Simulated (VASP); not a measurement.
# Zn2Pb (P-3m1) in VASP: notebook

The runs below take Zn2Pb through single point, relaxation of cell and atoms, with PBE.

All numbers are computed with VASP 6.6.1; they aren't measurements. Logs are shortened: lines on timing, memory, paths and dates and some standing lists are left out, and cuts for length are marked.

## (1) The cell of the first run

The structure is trigonal, space group P-3m1 (No. 164). The conventional cell has a = 3.066 Å, b = 3.066 Å, c = 14.899 Å, α = 90.00°, β = 90.00°, γ = 120.00°. Zn (site symmetry 3m) has 9 Zn at 2.76 to 3.07 Å and 3 Pb at 3.21 Å within 3.6 Å. Zn (site symmetry 3m) has 12 Zn at 2.76 to 3.07 Å within 3.6 Å. Within 4.0 Å of Pb (site symmetry 3m) lie 9 Pb at 3.07 to 3.66 Å and 3 Zn at 3.21 Å.

The cell was generated, and may not be a known phase.

## (2) Single point, PBE

File INCAR:

```
  PREC = Accurate
  ENCUT = 520
  EDIFF = 1E-6
  ISMEAR = 0
  SIGMA = 0.1
  LREAL = False
  LASPH = True
  NELM = 100
  ALGO = Normal
  ISIF = 2
  LWAVE = False
  LCHARG = False
  GGA = PE
  NBANDS = 47
```

File KPOINTS:

```
regular mesh
0
Gamma
  6 6 2
```

File POSCAR:

```
Zn2Pb
1.0
    3.0664113900      0.0000000000      0.0000000000
   -1.5332056900      2.6555901600      0.0000000000
    0.0000000000      0.0000000000     14.8986148000
Zn Pb
4 2
Direct
    0.0000000000      0.0000000000      0.7128624800
    0.0000000000      0.0000000000      0.2871375200
    0.3333333300      0.6666666700      0.4290458400
    0.6666666700      0.3333333300      0.5709541600
    0.3333333300      0.6666666700      0.8924930500
    0.6666666700      0.3333333300      0.1075069500
```

Potentials or basis: VASP PAW PBE potentials, release 64 (Zn, Pb_d).

On the command line:

```
cat potpaw_PBE.64/Zn/POTCAR potpaw_PBE.64/Pb_d/POTCAR > POTCAR
mpirun -np 1 vasp_std > vasp.out
```

OUTCAR:

```text
PREC = Accurate
   ENCUT = 520
   EDIFF = 1E-6
   ISMEAR = 0
   LREAL = False
   LASPH = True
   NELM = 100
   ISIF = 2
   GGA = PE

 ion  position               nearest neighbor table
   1  0.000  0.000  0.713-   4 2.76   4 2.76   4 2.76   5 3.21   5 3.21   5 3.21
   2  0.000  0.000  0.287-   3 2.76   3 2.76   3 2.76   6 3.21   6 3.21   6 3.21
   3  0.333  0.667  0.429-   2 2.76   4 2.76   4 2.76   2 2.76   2 2.76   4 2.76
   4  0.667  0.333  0.571-   1 2.76   3 2.76   3 2.76   1 2.76   1 2.76   3 2.76
   5  0.333  0.667  0.892-   1 3.21   1 3.21   1 3.21   6 3.66   6 3.66   6 3.66
   6  0.667  0.333  0.108-   2 3.21   2 3.21   2 3.21   5 3.66   5 3.66   5 3.66

  LATTYP: Found a hexagonal cell.
 ALAT       =     3.0664113900
 C/A-ratio  =     4.8586484020

  Lattice vectors:

 A1 = (   3.0664113900,   0.0000000000,   0.0000000000)
 A2 = (  -1.5332056900,   2.6555901600,   0.0000000000)
 A3 = (   0.0000000000,   0.0000000000,  14.8986148000)

Analysis of symmetry for initial positions (statically):
=====================================================================
 Subroutine PRICEL returns:
 Original cell was already a primitive cell.

 Routine SETGRP: Setting up the symmetry group for a
 hexagonal supercell.

 Subroutine GETGRP returns: Found 12 space group operations
 (whereof 12 operations were pure point group operations)
 out of a pool of 24 trial point group operations.

The static configuration has the point symmetry D_3d.

Analysis of symmetry for dynamics (positions and initial velocities):
=====================================================================
 Subroutine PRICEL returns:
 Original cell was already a primitive cell.

 Routine SETGRP: Setting up the symmetry group for a
 hexagonal supercell.

 Subroutine GETGRP returns: Found 12 space group operations
 (whereof 12 operations were pure point group operations)
 out of a pool of 24 trial point group operations.

The dynamic configuration has the point symmetry D_3d.

 Subroutine INISYM returns: Found 12 space group operations
 (whereof 12 operations are pure point group operations),
 and found     1 'primitive' translations

----------------------------------------------------------------------------------------

                                     Primitive cell

  volume of cell :     121.3214

  direct lattice vectors                    reciprocal lattice vectors
     3.066411390  0.000000000  0.000000000     0.326114103  0.188282065  0.000000000
    -1.533205690  2.655590160  0.000000000     0.000000000  0.376564131  0.000000000
     0.000000000  0.000000000 14.898614800     0.000000000  0.000000000  0.067120334

  length of vectors
     3.066411390  3.066411386 14.898614800     0.376564130  0.376564131  0.067120334

  position of ions in fractional coordinates (direct lattice)
     0.000000000  0.000000000  0.712862480
     0.000000000  0.000000000  0.287137520
     0.333333330  0.666666670  0.429045840
     0.666666670  0.333333330  0.570954160
     0.333333330  0.666666670  0.892493050
     0.666666670  0.333333330  0.107506950

  ion indices of the primitive-cell ions
   primitive index   ion index
                 1           1
                 2           2
                 3           3
                 4           4
                 5           5
                 6           6

----------------------------------------------------------------------------------------

 KPOINTS: regular mesh

Automatic generation of k-mesh.
 Grid dimensions read from file:
 generate k-points for:    6    6    2

 Generating k-lattice:

  Cartesian coordinates                     Fractional coordinates (reciprocal lattice)
     0.054352351  0.031380344  0.000000000     0.166666667  0.000000000  0.000000000
     0.000000000  0.062760688  0.000000000     0.000000000  0.166666667  0.000000000
     0.000000000  0.000000000  0.033560167     0.000000000  0.000000000  0.500000000

  Length of vectors
     0.062760688  0.062760688  0.033560167

  Shift w.r.t. Gamma in fractional coordinates (k-lattice)
[... 45 lines left out ...]
   IVDW    =     0    specifies the selected vdW correction
   LEPSILON=     F    determine dielectric tensor
   LRPA    =     F    only Hartree local field effects (RPA)
 non-spin polarized calculation
 Gauss-broadening in eV      SIGMA  =   0.10
  energy-cutoff  :      520.00
  volume of cell :      121.32
 maximum number of plane-waves:      3286
 NGX is ok and might be reduce to    24

 number of electron      76.0000062 magnetization

 Free energy of the ion-electron system (eV)
  ---------------------------------------------------
  ext. energy  EPLUGINS =         0.00000000
  ---------------------------------------------------
  free energy    TOTEN  =       -10.19013291 eV

  energy without entropy =      -10.18129211  energy(sigma->0) =      -10.18571251

 E-fermi :   5.1273     XC(G=0): -10.8931

 val. band max:        5.1206912602   @ k =   0.3333   0.3333   0.5000
 cond. band min:       5.1787311443   @ k =   0.3333   0.0000   0.0000
 fundamental gap:      0.0580398840
 Fermi energy:         5.1273005020

 k-point     1 :       0.0000    0.0000    0.0000
  band No.  band energies     occupation
      1     -12.4864      2.00000
      2     -12.4824      2.00000
      3     -12.3422      2.00000
      4     -12.3422      2.00000
      5     -12.3372      2.00000
      6     -12.3372      2.00000
[... 39 lines left out ...]
     46      15.8211      0.00000
     47      16.0773      0.00000

 k-point     2 :       0.1667    0.0000    0.0000
  band No.  band energies     occupation
      1     -12.4660      2.00000
      2     -12.4479      2.00000
      3     -12.2838      2.00000
      4     -12.2612      2.00000
      5     -12.1696      2.00000
      6     -12.1655      2.00000
[... 39 lines left out ...]
     46      13.9147      0.00000
     47      14.3132      0.00000

 k-point     3 :       0.3333    0.0000    0.0000
  band No.  band energies     occupation
      1     -12.6292      2.00000
      2     -12.6033      2.00000
      3     -12.2048      2.00000
      4     -12.1628      2.00000
      5     -11.9671      2.00000
      6     -11.9373      2.00000
[... 539 lines left out ...]
     46       8.7074      0.00000
     47       9.4151      0.00000

 k-point    14 :       0.3333    0.3333    0.5000
  band No.  band energies     occupation
      1     -12.1905      2.00000
      2     -12.1513      2.00000
      3     -12.1513      2.00000
      4     -12.1031      2.00000
      5     -12.0947      2.00000
      6     -12.0878      2.00000
[... 39 lines left out ...]
     46       8.2598      0.00000
     47       8.3374      0.00000

------------------------ aborting loop because EDIFF is reached ----------------------------------------

  FORCE on cell =-STRESS in cart. coord.  units (eV):
  Direction    XX          YY          ZZ          XY          YZ          ZX
  --------------------------------------------------------------------------------------
  -------------------------------------------------------------------------------------
  Total        6.6117462      6.6117462     -1.3921733      0.0000000      0.0000000      0.0000000
  in kB       87.3151077     87.3151076    -18.3851221      0.0000002      0.0000000      0.0000000
  external PRESSURE =      52.0816977 kB  Pullay stress =       0.0000000 kB

 VOLUME and BASIS-vectors are now :
 -----------------------------------------------------------------------------
  energy-cutoff  :      520.00
  volume of cell :      121.32
      direct lattice vectors                 reciprocal lattice vectors
     3.066411390  0.000000000  0.000000000     0.326114103  0.188282065  0.000000000
    -1.533205690  2.655590160  0.000000000     0.000000000  0.376564131  0.000000000
     0.000000000  0.000000000 14.898614800     0.000000000  0.000000000  0.067120334

 POSITION                                       TOTAL-FORCE (eV/Angst)
 -----------------------------------------------------------------------------------
      0.00000      0.00000     10.62066        -0.000000     -0.000000     -0.172298
      0.00000      0.00000      4.27795        -0.000000      0.000000      0.172298
     -0.00000      1.77039      6.39219         0.000000      0.000000      0.295474
      1.53321      0.88520      8.50643        -0.000000      0.000000     -0.295474
     -0.00000      1.77039     13.29691        -0.000000      0.000000     -0.340880
      1.53321      0.88520      1.60170         0.000000      0.000000      0.340880
 -----------------------------------------------------------------------------------
    total drift:                                0.000000      0.000000      0.000000

  FREE ENERGIE OF THE ION-ELECTRON SYSTEM (eV)
  ---------------------------------------------------
  free  energy   TOTEN  =       -10.1901329099 eV

  energy  without entropy=      -10.1812921054  energy(sigma->0) =      -10.18571251
```

It took 49 s on 1 thread of AMD EPYC 9R45 (Zen 5), shared host; peak memory 0.23 GiB.

What came out:

| Property | Result |
| --- | --- |
| Free energy | -10.1901 eV |
| Pressure | 5.2 GPa |
| Largest force | 0.341 eV/Å |
| Band gap on the k mesh | zero (bands 38 and 39 overlap by 3.33 eV) |

Forces in eV/Å, atoms in the order of the input:
```
Zn   0.000  0.000 -0.172
Zn   0.000  0.000  0.172
Zn   0.000  0.000  0.295
Zn   0.000  0.000 -0.295
Pb   0.000  0.000 -0.341
Pb   0.000  0.000  0.341
```

Levels at points of the mesh, in eV from the Fermi level:
```tsv
k point	band 36	band 37	band 38	band 39	band 40	band 41
(0.00, 0.00, 0.00)	-3.34	-3.25	1.73	1.83	7.37	9.38
(0.50, 0.00, 0.00)	-2.86	-1.79	-1.74	-0.80	-0.22	1.84
(0.00, 0.00, 0.50)	-4.91	-1.50	-0.34	4.00	5.64	10.08
(0.50, 0.00, 0.50)	-2.75	-2.12	-1.87	-0.33	0.11	1.28
```

Caveat: the k points lie up to 0.39 Å⁻¹ apart, too coarse for converged energies and pressures of a metal; spin-orbit coupling is left out, which moves the levels of the heavy elements.

## (3) Single point, PBE

This run uses another cell than the first one, of 22.06 Å³/atom.

File INCAR:

```
PREC     = Accurate       # precision mode
ENCUT    = 520            # plane-wave cutoff, eV
EDIFF    = 1E-7           # SCF threshold, eV
ISMEAR   = 0              # smearing method
SIGMA    = 0.1            # smearing width, eV
LREAL    = False          # projectors in reciprocal space
LASPH    = True           # aspherical terms in the spheres
NELM     = 100            # most SCF steps
ALGO     = Normal         # electronic algorithm
ISIF     = 2              # what is computed and relaxed
LWAVE    = False          # write WAVECAR
LCHARG   = True           # write CHGCAR
GGA      = PE             # functional
LELF     = True           # ELF
LVHAR    = True         
NBANDS   = 47             # bands
```

File KPOINTS:

```
Automatic mesh
0
Gamma
  6 6 2
```

File POSCAR:

```
Zn2Pb
1.0
    3.2293506635     -0.0000000030      0.0000000000
   -1.6146753291      2.7966997139      0.0000000000
    0.0000000000      0.0000000000     14.6527891012
Zn Pb
4 2
Direct
    0.0000000000      0.0000000000      0.7016086689
    0.0000000000      0.0000000000      0.2983913311
    0.3333333333      0.6666666667      0.4343269351
    0.6666666667      0.3333333333      0.5656730649
    0.3333333333      0.6666666667      0.8780756372
    0.6666666667      0.3333333333      0.1219243628
```

Potentials or basis: VASP PAW PBE potentials, release 64 (Zn, Pb_d).

On the command line:

```
cat potpaw_PBE.64/Zn/POTCAR potpaw_PBE.64/Pb_d/POTCAR > POTCAR
mpirun -np 1 vasp_std > vasp.out
```

It took 70 s on 1 thread of AMD EPYC 9R45 (Zen 5), shared host; peak memory 0.24 GiB.

Results (log left out):

* Free energy: -10.6489 eV
* Pressure: 0.2 GPa
* Largest force: 0.026 eV/Å
* Band gap on the k mesh: zero (bands 38 and 39 overlap by 4.53 eV)

Forces in eV/Å, atoms in the order of the input:
```
Zn   0.000  0.000  0.004
Zn   0.000  0.000 -0.004
Zn   0.000  0.000 -0.026
Zn   0.000  0.000  0.026
Pb   0.000  0.000 -0.023
Pb   0.000  0.000  0.023
```

Stress tensor (GPa, compression positive):
```
 0.31  0.00  0.00
 0.00  0.31  0.00
 0.00  0.00 -0.12
```

Levels at points of the mesh, in eV from the Fermi level:
```
           k point  band 35  band 36  band 37  band 38  band 39  band 40  band 41  band 42
(0.00, 0.00, 0.00)    -5.50    -2.67    -2.43     2.75     2.76     8.63     8.63     8.93
(0.50, 0.00, 0.00)    -3.25    -3.24    -1.81    -1.78    -0.68    -0.17     2.17     2.55
(0.00, 0.00, 0.50)    -4.90    -4.02    -0.90     0.77     4.94     6.94     8.63     8.63
(0.50, 0.00, 0.50)    -3.16    -3.16    -2.03    -1.97    -0.26     0.18     1.42     1.66
```

Caveat: the k points lie up to 0.37 Å⁻¹ apart, too coarse for converged energies and pressures of a metal; spin-orbit coupling is left out, which moves the levels of the heavy elements.

## (4) Relaxation of cell and atoms, PBE

File INCAR:

```
PREC     = Accurate       # precision mode
ENCUT    = 600            # plane-wave cutoff, eV
EDIFF    = 1E-6           # SCF threshold, eV
ISMEAR   = 0              # smearing method
SIGMA    = 0.1            # smearing width, eV
LREAL    = F              # projectors in reciprocal space
LASPH    = T              # aspherical terms in the spheres
NELM     = 80             # most SCF steps
ALGO     = Normal         # electronic algorithm
ISIF     = 3              # what is computed and relaxed
LWAVE    = F              # write WAVECAR
LCHARG   = F              # write CHGCAR
GGA      = PE             # functional
IBRION   = 2              # ionic algorithm
NSW      = 90             # ionic steps
EDIFFG   = -0.04          # ionic threshold
```

KPOINTS is that of step 3.

File POSCAR:

```
Zn2Pb
1.0
    3.0664113900      0.0000000000      0.0000000000
   -1.5332056900      2.6555901600      0.0000000000
    0.0000000000      0.0000000000     14.8986148000
Zn Pb
4 2
Direct
    0.0000000000      0.0000000000      0.7128624800
    0.0000000000      0.0000000000      0.2871375200
    0.3333333300      0.6666666700      0.4290458400
    0.6666666700      0.3333333300      0.5709541600
    0.3333333300      0.6666666700      0.8924930500
    0.6666666700      0.3333333300      0.1075069500
```

On the command line:

```
cat potpaw_PBE.64/Zn/POTCAR potpaw_PBE.64/Pb_d/POTCAR > POTCAR
mpirun -np 1 vasp_std > vasp.out
```

Wall time 7.7 min (1 thread of AMD EPYC 9R45 (Zen 5), shared host); peak memory 0.27 GiB.

It converged, with:

```yaml
Free_energy: -10.6434 eV
Relaxed_volume: 22.31 Å³/atom
Relaxed_cell: a = 3.320 Å, b = 3.320 Å, c = 14.027 Å, α = 90.00°, β = 90.00°, γ = 120.00°
Space_group_after_relaxing_to_0.1_Å: P-3m1 (No. 164)
Energy_gained_by_relaxing: 75.7 meV/atom
Ionic_steps: 12
Pressure_after_relaxing: -0.1 GPa
Largest_force_after_relaxing: 0.038 eV/Å
Band_gap_on_the_k_mesh: zero (bands 38 and 39 overlap by 5.24 eV)
```

Forces on the atoms (eV/Å):
```
Zn   0.000  0.000 -0.004
Zn   0.000  0.000  0.004
Zn   0.000  0.000  0.013
Zn   0.000  0.000 -0.013
Pb   0.000  0.000  0.038
Pb   0.000  0.000 -0.038
```

The path:
```tsv
step	energy change (eV)	largest force (eV/Å)	pressure (GPa)	volume (Å³)
1	0.0000	0.3409	5.19	121.32
2	-0.3473	0.3714	-0.67	133.01
3	-0.3480	0.3699	-0.80	133.55
4	-0.3775	0.3060	-0.31	131.94
5	-0.3974	0.2459	0.98	128.95
6	-0.4191	0.2294	0.52	130.42
7	-0.4399	0.2036	-0.21	133.47
8	-0.4411	0.1989	-0.42	134.33
9	-0.4516	0.0911	-0.02	133.43
10	-0.4524	0.0825	0.17	133.08
11	-0.4540	0.0403	-0.06	133.85
12	-0.4540	0.0384	-0.07	133.89
```

Final structure:
```xyz
6
Lattice="3.3199 0.0000 0.0000 -1.6599 2.8751 0.0000 0.0000 0.0000 14.0271" Properties=species:S:1:pos:R:3 pbc="T T T"
Zn    0.0000    0.0000    9.8289
Zn    1.6599    2.8751    4.1983
Zn    0.0000    1.9167    6.0523
Zn    1.6599    0.9584    7.9748
Pb    0.0000    1.9167   12.3489
Pb    1.6599    0.9584    1.6783
```

Levels at points of the mesh, in eV from the Fermi level:
| k point | band 36 | band 37 | band 38 | band 39 | band 40 | band 41 |
| --- | --- | --- | --- | --- | --- | --- |
| (0.00, 0.00, 0.00) | -2.06 | -1.96 | 3.68 | 3.89 | 7.58 | 7.58 |
| (0.50, 0.00, 0.00) | -3.34 | -1.80 | -1.76 | -0.65 | -0.13 | 2.41 |
| (0.00, 0.00, 0.50) | -3.79 | -0.16 | 1.58 | 6.19 | 7.58 | 7.58 |
| (0.50, 0.00, 0.50) | -3.16 | -2.12 | -2.07 | -0.07 | 0.41 | 1.40 |

Caveat: the k points lie up to 0.36 Å⁻¹ apart in the final cell, too coarse for converged energies and pressures of a metal; spin-orbit coupling is left out, which moves the levels of the heavy elements.

## (5) Single point, PBE

This run uses another cell than the first one, of 22.20 Å³/atom.

File INCAR:

```
ALGO = Fast ; EDIFF = 1E-6
ENCUT = 520 ; GGA = PE
ISIF = 2 ; ISMEAR = 0
LASPH = T ; LCHARG = T
LELF = T ; LREAL = F
LVHAR = T ; LWAVE = F
NBANDS = 47 ; NELM = 60
PREC = Accurate ; SIGMA = 0.1
```

File KPOINTS:

```
k-points
0
Gamma
  12 12 4
```

File POSCAR:

```
Zn2Pb
1.0
    3.3722155431      0.0000000000      0.0000000000
   -1.6861077716      2.9204243273      0.0000000000
    0.0000000000      0.0000000000     13.5223521365
Zn Pb
4 2
Direct
    0.0000000000      0.0000000000      0.7037226162
    0.0000000000      0.0000000000      0.2962773838
    0.3333333333      0.6666666667      0.4303488134
    0.6666666667      0.3333333333      0.5696511866
    0.3333333333      0.6666666667      0.8856845391
    0.6666666667      0.3333333333      0.1143154609
```

On the command line:

```
cat potpaw_PBE.64/Zn/POTCAR potpaw_PBE.64/Pb_d/POTCAR > POTCAR
mpirun -np 1 vasp_std > vasp.out
```

Run time: 5 min. Hardware: 1 thread of AMD EPYC 9R45 (Zen 5), shared host; peak memory 0.47 GiB.

The run converged. Its results:

```yaml
Free_energy: -10.6332 eV
Pressure: 0.1 GPa
Largest_force: 0.005 eV/Å
Band_gap_on_the_k_mesh: zero (bands 38 and 39 overlap by 6.15 eV)
```

Forces in eV/Å, atoms in the order of the input:
```
Zn   0.000  0.000  0.005
Zn   0.000  0.000 -0.005
Zn   0.000  0.000 -0.003
Zn   0.000  0.000  0.003
Pb   0.000  0.000  0.004
Pb   0.000  0.000 -0.004
```

Levels at points of the mesh, in eV from the Fermi level:
| k point | band 36 | band 37 | band 38 | band 39 | band 40 | band 41 |
| --- | --- | --- | --- | --- | --- | --- |
| (0.00, 0.00, 0.00) | -1.63 | -1.51 | 4.45 | 4.85 | 7.04 | 7.04 |
| (0.50, 0.00, 0.00) | -3.41 | -1.73 | -1.69 | -0.64 | -0.14 | 2.69 |
| (0.00, 0.00, 0.50) | -3.63 | 0.49 | 2.22 | 7.04 | 7.04 | 7.29 |
| (0.50, 0.00, 0.50) | -3.10 | -2.18 | -2.14 | 0.08 | 0.64 | 1.43 |

Caveat: spin-orbit coupling is left out, which moves the levels of the heavy elements.

## (6) Summary

| task | cell | k mesh | cutoff (eV) | gap on the mesh (eV) | pressure (GPa) | largest force (eV/Å) |
| --- | --- | --- | --- | --- | --- | --- |
| single point | a = 3.066, b = 3.066, c = 14.899 Å, angles 90.0, 90.0, 120.0°, 6 atoms, atomic positions A | 6 × 6 × 2 | 520 | none | 5.2 | 0.34 |
| single point | a = 3.229, b = 3.229, c = 14.653 Å, angles 90.0, 90.0, 120.0°, 6 atoms, atomic positions B | 6 × 6 × 2 | 520 | none | 0.2 | 0.03 |
| relaxation of cell and atoms | relaxed from a = 3.066, b = 3.066, c = 14.899 Å, angles 90.0, 90.0, 120.0°, 6 atoms, atomic positions A | 6 × 6 × 2 | 600 | none | -0.1 | 0.04 |
| single point | a = 3.372, b = 3.372, c = 13.522 Å, angles 90.0, 90.0, 120.0°, 6 atoms, atomic positions C | 12 × 12 × 4 | 520 | none | 0.1 | 0.01 |

Alike in all rows: level PBE; potentials or basis VASP PAW PBE potentials, release 64 (Zn, Pb_d); no spin polarisation; smearing gaussian 0.1 eV.

Caveats: some runs use coarse meshes; spin-orbit coupling is left out, which moves the levels of the heavy elements.

Absolute energies hang on the potentials; compare differences alone.

The gap in the log of VASP goes by the Fermi energy; the results here count the filled bands.